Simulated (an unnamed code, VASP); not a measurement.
**Ti in VASP and in the unnamed code**

```
Ti
1.0
     0.00000    2.00377    2.15791
     2.00377    0.00000    2.15791
     2.00377    2.00377    0.00000
Ti
1
Direct
  0.00000 0.00000 0.00000
```

Change from the starting cell: strain -0.025 along x and y, +0.050 along z, atoms carried along.

Alike in both runs: task single point; functional r2SCAN; k mesh 26 × 26 × 26; occupations gaussian, width 0.15 eV; no spin polarisation.

|  | VASP | unnamed code |
| --- | --- | --- |
| version | VASP 6.6.1 | unnamed code |
| potentials or method | VASP PAW PBE potentials, release 64 (Ti_sv) | scalar-relativistic, plane waves, PAW |
| plane-wave cutoff (eV) | 520 | 500 |
| valence electrons in the cell | 12 | 12 |

```tsv
	VASP	unnamed code	unnamed code less VASP
gap on the k mesh at the Fermi level (eV)	none	none	-
pressure (GPa)	0.5	0.1	-0.35
traceless stress, the component that is largest in VASP (GPa)	-1.56	-1.54	+0.020
```

VASP's potentials were made for PBE, not for r2SCAN. A gap of «none» marks a metal or a gap that the smearing closes. With one functional, cell and mesh, what is left measures potentials, basis and numerics.

How long it took:

|  | VASP | unnamed code |
| --- | --- | --- |
| wall time | not given | 6.7 s |
| run on | 1 core | 2 threads |
| processor | Intel Xeon 6975P-C (Granite Rapids) | Intel Xeon 6975P-C (Granite Rapids) |
| launch command | `mpirun -np 1 vasp_std > vasp.out` | `dft run input.yaml --threads 2 --pin off --max-ram 5120MiB --backend cpu --events-out ev --progress --plain --runs-dir out` |

Each time is that of a single run on a shared host, so it is rough. A time includes anything else that the run computed. The unnamed code was a development build.
